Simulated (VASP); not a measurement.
# SiC (P6_3mc) in VASP: settings compared, part 2 of 2

VASP 6.6.1.

## Step 3: Single point, revPBE+D3(BJ) (9.77 Å³/atom)

The input, INCAR:

```
ALGO     = Normal         # electronic algorithm
EDIFF    = 1E-6           # SCF threshold, eV
ENCUT    = 600            # plane-wave cutoff, eV
GGA      = RE             # functional
GGA_COMPAT= False        
ISIF     = 2              # what is computed and relaxed
ISMEAR   = 0              # smearing method
IVDW     = 12             # dispersion correction
LASPH    = True           # aspherical terms in the spheres
LCHARG   = False          # write CHGCAR
LREAL    = False          # projectors in reciprocal space
LWAVE    = False          # write WAVECAR
NBANDS   = 16             # bands
NELM     = 120            # most SCF steps
PREC     = Accurate       # precision mode
SIGMA    = 0.05           # smearing width, eV
```

The input, KPOINTS:

```
k-points
0
Gamma
  8 8 6
```

The input, POSCAR:

```
SiC
1.0
    3.0184912549      0.0000000000      0.0000000000
   -1.5092456275      2.6140901079      0.0000000000
    0.0000000000      0.0000000000      4.9513443654
Si C
2 2
Direct
    0.3333333333      0.6666666667      0.0045931826
    0.6666666667      0.3333333333      0.5045931826
    0.3333333333      0.6666666667      0.3804068174
    0.6666666667      0.3333333333      0.8804068174
```

Potentials or basis: VASP PAW PBE potentials, release 64 (Si, C).

On the command line:

```bash
$ cat potpaw_PBE.64/Si/POTCAR potpaw_PBE.64/C/POTCAR > POTCAR
$ mpirun -np 1 vasp_std > vasp.out
```

OUTCAR:

```text
EDIFF = 1E-6
   ENCUT = 600
   GGA = RE
   ISIF = 2
   ISMEAR = 0
   IVDW = 12
   LASPH = True
   LREAL = False
   NELM = 120
   PREC = Accurate
 IVDW          = 12

 ion  position               nearest neighbor table
   1  0.333  0.667  0.005-   4 1.85   4 1.85   4 1.85   3 1.86   2 3.03   2 3.03   2 3.03   2 3.03
                             2 3.03   2 3.03
   2  0.667  0.333  0.505-   3 1.85   3 1.85   3 1.85   4 1.86   1 3.03   1 3.03   1 3.03   1 3.03
                             1 3.03   1 3.03
   3  0.333  0.667  0.380-   2 1.85   2 1.85   2 1.85   1 1.86
   4  0.667  0.333  0.880-   1 1.85   1 1.85   1 1.85   2 1.86

  LATTYP: Found a hexagonal cell.
 ALAT       =     3.0184912549
 C/A-ratio  =     1.6403374889

  Lattice vectors:

 A1 = (   3.0184912549,   0.0000000000,   0.0000000000)
 A2 = (  -1.5092456275,   2.6140901079,   0.0000000000)
 A3 = (   0.0000000000,   0.0000000000,   4.9513443654)

Analysis of symmetry for initial positions (statically):
=====================================================================
 Subroutine PRICEL returns:
 Original cell was already a primitive cell.

 Routine SETGRP: Setting up the symmetry group for a
 hexagonal supercell.

 Subroutine GETGRP returns: Found 12 space group operations
 (whereof  6 operations were pure point group operations)
 out of a pool of 24 trial point group operations.

The static configuration has the point symmetry C_3v.
 The point group associated with its full space group is C_6v.

Analysis of symmetry for dynamics (positions and initial velocities):
=====================================================================
 Subroutine PRICEL returns:
 Original cell was already a primitive cell.

 Routine SETGRP: Setting up the symmetry group for a
 hexagonal supercell.

 Subroutine GETGRP returns: Found 12 space group operations
 (whereof  6 operations were pure point group operations)
 out of a pool of 24 trial point group operations.

The dynamic configuration has the point symmetry C_3v.
 The point group associated with its full space group is C_6v.

 Subroutine INISYM returns: Found 12 space group operations
 (whereof  6 operations are pure point group operations),
 and found     1 'primitive' translations

----------------------------------------------------------------------------------------

                                     Primitive cell

  volume of cell :      39.0691

  direct lattice vectors                    reciprocal lattice vectors
     3.018491255  0.000000000  0.000000000     0.331291336  0.191271142  0.000000000
    -1.509245627  2.614090108  0.000000000     0.000000000  0.382542284  0.000000000
     0.000000000  0.000000000  4.951344365     0.000000000  0.000000000  0.201965350

  length of vectors
     3.018491255  3.018491255  4.951344365     0.382542284  0.382542284  0.201965350

  position of ions in fractional coordinates (direct lattice)
     0.333333333  0.666666667  0.004593183
     0.666666667  0.333333333  0.504593183
     0.333333333  0.666666667  0.380406817
     0.666666667  0.333333333  0.880406817

  ion indices of the primitive-cell ions
   primitive index   ion index
                 1           1
[... 29 lines left out ...]

 Following reciprocal coordinates:
            Coordinates               Weight
  0.000000  0.000000  0.000000      1.000000
  0.125000 -0.000000  0.000000      6.000000
  0.250000 -0.000000  0.000000      6.000000
  0.375000  0.000000  0.000000      6.000000
  0.500000 -0.000000  0.000000      3.000000
  0.125000  0.125000  0.000000      6.000000
[... 16 lines left out ...]
  0.250000 -0.000000  0.333333     12.000000
  0.375000  0.000000  0.333333     12.000000
 [... further k-points ...]
   k-points           NKPTS =     40   k-points in BZ     NKDIM =     40   number of bands    NBANDS=     16
   number of dos      NEDOS =    301   number of ions     NIONS =      4
   total plane-waves  NPLWV =  23040
   dimension x,y,z NGX =    24 NGY =   24 NGZ =   40
   dimension x,y,z NGXF=    48 NGYF=   48 NGZF=   80
   ions per type =               2   2
   NGX,Y,Z   is equivalent  to a cutoff of  13.22, 13.22, 13.43 a.u.
   NGXF,Y,Z  is equivalent  to a cutoff of  26.44, 26.44, 26.86 a.u.
 SYSTEM =  unknown system
   PREC   = accura    normal or accurate (medium, high low for compatibility)
   ISTART =      0    job   : 0-new  1-cont  2-samecut
   ICHARG =      2    charge: 1-file 2-atom 10-const
   ISPIN  =      1    spin polarized calculation?
   LNONCOLLINEAR =      F non collinear calculations
   LSORBIT =      F    spin-orbit coupling
   LASPH  =      T    aspherical Exc in radial PAW
   ENCUT  =  600.0 eV  44.10 Ry    6.64 a.u.   6.03  6.03  9.89*2*pi/ulx,y,z
   NELM   =    120;   NELMIN=  2; NELMDL= -5     # of ELM steps
   EDIFF  = 0.1E-05   stopping-criterion for ELM
   LREAL  =      F    real-space projection
   EDIFFG = 0.1E-04   stopping-criterion for IOM
   NSW    =      0    number of steps for IOM
   IBRION =     -1    ionic relax: 0-MD 1-quasi-New 2-CG
   NFREE  =      0    steps in history (QN), initial steepest desc. (CG)
   ISIF   =      2    stress and relaxation
   ISYM   =      2    0-nonsym 1-usesym 2-fastsym
   POTIM  = 0.5000    time-step for ionic-motion
   TEBEG  =    0.0;   TEEND  =   0.0 temperature during run
   PSTRESS=    0.0 pullay stress
   NELECT =      16.0000    total number of electrons
   NUPDOWN=      -1.0000    fix difference up-down
   EMIN   =  10.00;   EMAX   =-10.00  energy-range for DOS
   EFERMI =   0.00;   METHOD = LEGACY
   ISMEAR =     0;   SIGMA  =   0.05  broadening in eV -4-tet -1-fermi 0-gaus
   EFERMI_NEDOS =   21; number of points for ismear=-14 and -15
   IALGO  =     38    algorithm
   IMIX   =      4    mixing-type and parameters
     AMIX     =   0.40;   BMIX     =  1.00
     AMIX_MAG =   1.60;   BMIX_MAG =  1.00
  volume/ion in A,a.u.               =       9.77        65.91
  Fermi-wavevector in a.u.,A,eV,Ry     =   1.215730  2.297396 20.109387  1.477998
  Thomas-Fermi vector in A             =   2.351107
   LORBIT       =      0    0 simple, 1 ext, 2 COOP (PROOUT), +10 PAW based schemes
   GGA     = RE    functional components
   LHFCALC =     F    Hartree Fock is set to
   AEXX    =    0.0000 exact exchange contribution
   IVDW    =    12    specifies the selected vdW correction
   LEPSILON=     F    determine dielectric tensor
   LRPA    =     F    only Hartree local field effects (RPA)
 non-spin polarized calculation
 Gauss-broadening in eV      SIGMA  =   0.05
  energy-cutoff  :      600.00
  volume of cell :       39.07
 maximum number of plane-waves:      1324
   NGX = 13   NGY = 13   NGZ = 19

 number of electron      15.9999998 magnetization

 Free energy of the ion-electron system (eV)
  ---------------------------------------------------
  ext. energy  EPLUGINS =         0.00000000
  ---------------------------------------------------
  free energy    TOTEN  =       -28.69704103 eV

  energy without entropy =      -28.69704103  energy(sigma->0) =      -28.69704103

 E-fermi :   9.2118     XC(G=0): -11.5572

 val. band max:        8.9866112733   @ k =   0.0000   0.0000   0.0000
 cond. band min:      11.4522332812   @ k =   0.3750   0.2500   0.0000
 fundamental gap:      2.4656220079
 Fermi energy:         9.2117634392

 k-point     1 :       0.0000    0.0000    0.0000
  band No.  band energies     occupation
      1      -7.0603      2.00000
      2      -3.2859      2.00000
      3      -0.0322      2.00000
      4       7.6458      2.00000
      5       7.6458      2.00000
      6       8.8764      2.00000
[... 433 lines left out ...]
      3       1.2138      2.00000
      4       2.5115      2.00000
      5       4.8283      2.00000
      6       6.1932      2.00000
[... 8 lines left out ...]
     15      21.2570      0.00000
     16      21.6515      0.00000

 [... further k-points ...]

------------------------ aborting loop because EDIFF is reached ----------------------------------------

 Edisp (eV)   -2.53692

 E8    (eV) :    -1.6609

  FORCE on cell =-STRESS in cart. coord.  units (eV):
  Direction    XX          YY          ZZ          XY          YZ          ZX
  --------------------------------------------------------------------------------------
  -------------------------------------------------------------------------------------
  Total       2.27900     2.27900     2.26275    -0.00000     0.00000    -0.00000
  in kB      93.45900    93.45900    92.79278    -0.00000     0.00000    -0.00000
  external pressure =       93.24 kB  Pullay stress =        0.00 kB

 VOLUME and BASIS-vectors are now :
 -----------------------------------------------------------------------------
  energy-cutoff  :      600.00
  volume of cell :       39.07
      direct lattice vectors                 reciprocal lattice vectors
     3.018491255  0.000000000  0.000000000     0.331291336  0.191271142  0.000000000
    -1.509245627  2.614090108  0.000000000     0.000000000  0.382542284  0.000000000
     0.000000000  0.000000000  4.951344365     0.000000000  0.000000000  0.201965350

 POSITION                                       TOTAL-FORCE (eV/Angst)
 -----------------------------------------------------------------------------------
     -0.00000      1.74273      0.02274        -0.000000     -0.000000      0.005957
      1.50925      0.87136      2.49841         0.000000     -0.000000      0.005957
     -0.00000      1.74273      1.88353        -0.000000      0.000000     -0.005957
      1.50925      0.87136      4.35920         0.000000     -0.000000     -0.005957
 -----------------------------------------------------------------------------------
    total drift:                               -0.000000      0.000000     -0.000296

  FREE ENERGIE OF THE ION-ELECTRON SYSTEM (eV)
  ---------------------------------------------------
  free  energy   TOTEN  =       -31.2339644798 eV

  energy  without entropy=      -31.2339644798  energy(sigma->0) =      -31.23396448
```

Wall time 18 s (1 thread of Intel Xeon Platinum 8259CL at 2.50GHz (Skylake/Cascade Lake), shared host); peak memory 0.18 GiB.

What came out:

```
Free energy                : -31.2340 eV
Pressure                   : 9.3 GPa
Largest force              : 0.006 eV/Å
Band gap on the k mesh     : 2.47 eV (least direct gap 4.10 eV)
Dispersion energy per atom : -0.634 eV
```

Forces on the atoms (eV/Å):
```
Si   0.000  0.000  0.006
Si   0.000  0.000  0.006
C    0.000  0.000 -0.006
C    0.000  0.000 -0.006
```

Levels at points of the mesh, in eV from the valence-band top:
```
           k point  band 4  band 5  band 6  band 7  band 8  band 9  band 10  band 11  band 12  band 13
(0.00, 0.00, 0.00)   -1.34   -1.34   -0.11    0.00    0.00    5.31     6.84     7.04     7.04     8.29
(0.50, 0.00, 0.00)   -6.42   -5.62   -3.44   -3.43   -1.20    2.89     4.29     7.35     7.37    10.60
(0.00, 0.00, 0.50)   -4.55   -0.72   -0.72   -0.72   -0.72    6.42     6.42     7.69     7.69     7.69
(0.50, 0.00, 0.50)   -8.52   -2.52   -2.52   -2.38   -2.38    3.42     3.42     5.54     5.54    10.81
```

Caveat: the cell stands under pressure; the PAW data sets were made with another functional, which shifts forces and pressure a little.

## Step 4: Single point, PBEsol+D3(BJ) (9.76 Å³/atom)

This run uses another cell than the first one, of 9.76 Å³/atom.

The input, INCAR:

```
ALGO = Normal ; EDIFF = 1E-6
ENCUT = 600 ; GGA = PS
GGA_COMPAT = False ; ISIF = 2
ISMEAR = 0 ; IVDW = 12
LASPH = True ; LCHARG = True
LELF = True ; LREAL = False
LVHAR = True ; LWAVE = False
NBANDS = 16 ; NELM = 120
PREC = Accurate ; SIGMA = 0.05
```

KPOINTS is that of step 3.

The input, POSCAR:

```
SiC
1.0
    3.0176336241      0.0000000000      0.0000000000
   -1.5088168121      2.6133473778      0.0000000000
    0.0000000000      0.0000000000      4.9491630450
Si C
2 2
Direct
    0.3333333333      0.6666666667      0.0045679465
    0.6666666667      0.3333333333      0.5045679465
    0.3333333333      0.6666666667      0.3804320535
    0.6666666667      0.3333333333      0.8804320535
```

On the command line:

```bash
$ cat potpaw_PBE.64/Si/POTCAR potpaw_PBE.64/C/POTCAR > POTCAR
$ mpirun -np 1 vasp_std > vasp.out
```

Run time: 17 s. Hardware: 1 thread of Intel Xeon Platinum 8259CL at 2.50GHz (Skylake/Cascade Lake), shared host; peak memory 0.18 GiB.

It converged, with:

| Quantity | Value |
| --- | --- |
| Free energy | -32.7444 eV |
| Pressure | 10.4 GPa |
| Largest force | 0.007 eV/Å |
| Band gap on the k mesh | 2.29 eV (least direct gap 3.96 eV) |
| Dispersion energy per atom | -0.257 eV |

Forces on the atoms (eV/Å):
```
Si   0.000  0.000  0.007
Si   0.000  0.000  0.007
C    0.000  0.000 -0.007
C    0.000  0.000 -0.007
```

Levels at points of the mesh, in eV from the valence-band top:
```tsv
k point	band 4	band 5	band 6	band 7	band 8	band 9	band 10	band 11	band 12	band 13
(0.00, 0.00, 0.00)	-1.35	-1.35	-0.11	0.00	0.00	5.23	6.76	6.94	6.94	8.19
(0.50, 0.00, 0.00)	-6.45	-5.68	-3.51	-3.47	-1.21	2.75	4.18	7.24	7.27	10.49
(0.00, 0.00, 0.50)	-4.57	-0.73	-0.73	-0.73	-0.73	6.32	6.32	7.59	7.59	7.59
(0.50, 0.00, 0.50)	-8.59	-2.54	-2.54	-2.40	-2.40	3.29	3.29	5.42	5.42	10.72
```

Caveat: the cell stands under pressure; the PAW data sets were made with another functional, which shifts forces and pressure a little. PBEsol gaps usually lie below the measured ones, often by a third to a half.

## Step 5: Single point, PBE+D3(BJ) (10.08 Å³/atom)

This run uses another cell than the first one, of 10.08 Å³/atom.

The input, INCAR:

```
SYSTEM = SiC
PREC = Accurate
ENCUT = 600
EDIFF = 1E-6
ISMEAR = 0
SIGMA = 0.05
LREAL = .FALSE.
LASPH = .TRUE.
NELM = 120
ALGO = Normal
ISIF = 2
LWAVE = .FALSE.
LCHARG = .FALSE.
GGA = PE
IVDW = 12
NBANDS = 16
GGA_COMPAT = .FALSE.
```

The input, KPOINTS:

```
Automatic mesh
0
G
  8 8 6
  0 0 0
```

The input, POSCAR:

```
SiC
1.0
    3.0497154262      0.0000000000      0.0000000000
   -1.5248577131      2.6411310334      0.0000000000
    0.0000000000      0.0000000000      5.0036709185
Si C
2 2
Direct
    0.3333333333      0.6666666667      0.0045775428
    0.6666666667      0.3333333333      0.5045775428
    0.3333333333      0.6666666667      0.3804224572
    0.6666666667      0.3333333333      0.8804224572
```

On the command line:

```bash
$ cat potpaw_PBE.64/Si/POTCAR potpaw_PBE.64/C/POTCAR > POTCAR
$ mpirun -np 1 vasp_std > vasp.out
```

Wall time 18 s (1 thread of Intel Xeon Platinum 8259CL at 2.50GHz (Skylake/Cascade Lake), shared host); peak memory 0.18 GiB.

It converged, with:

| Property | Result |
| --- | --- |
| Free energy | -31.2976 eV |
| Pressure | 4.5 GPa |
| Largest force | 0.005 eV/Å |
| Band gap on the k mesh | 2.49 eV (least direct gap 4.02 eV) |
| Dispersion energy per atom | -0.309 eV |

Forces in eV/Å, atoms in the order of the input:
```
Si   0.000  0.000  0.005
Si   0.000  0.000  0.005
C    0.000  0.000 -0.005
C    0.000  0.000 -0.005
```

Levels at points of the mesh, in eV from the valence-band top:
```
           k point  band 6  band 7  band 8  band 9  band 10  band 11
(0.00, 0.00, 0.00)   -0.11    0.00    0.00    5.02     6.49     6.82
(0.50, 0.00, 0.00)   -3.37   -3.36   -1.20    2.82     4.25     7.08
(0.00, 0.00, 0.50)   -0.72   -0.72   -0.72    6.12     6.12     7.49
(0.50, 0.00, 0.50)   -2.48   -2.35   -2.35    3.34     3.34     5.37
```

Caveat: the cell stands under pressure. A k mesh can miss the band edges.

## Step 6: Summary

```csv
level,cell,gap on the mesh (eV),pressure (GPa),largest force (eV/Å)
revPBE+D4,"a = 3.020, b = 3.020, c = 4.956 Å, angles 90.0, 90.0, 120.0°, 4 atoms, atomic positions A",2.46,9.3,0.01
revPBE+D3(BJ),"a = 3.018, b = 3.018, c = 4.951 Å, angles 90.0, 90.0, 120.0°, 4 atoms, atomic positions A",2.47,9.3,0.01
PBEsol+D3(BJ),"a = 3.018, b = 3.018, c = 4.949 Å, angles 90.0, 90.0, 120.0°, 4 atoms, atomic positions B",2.29,10.4,0.01
PBE+D3(BJ),"a = 3.050, b = 3.050, c = 5.004 Å, angles 90.0, 90.0, 120.0°, 4 atoms, atomic positions B",2.49,4.5,-
```

Alike in all rows: task single point; potentials or basis VASP PAW PBE potentials, release 64 (Si, C); no spin polarisation; k mesh 8 × 8 × 6; cutoff (eV) 600; smearing gaussian 0.05 eV.

Caveats: the cell stands under pressure; the PAW data sets were made with another functional, which shifts forces and pressure a little (at least some runs).

Absolute energies hang on the potentials; compare differences alone.
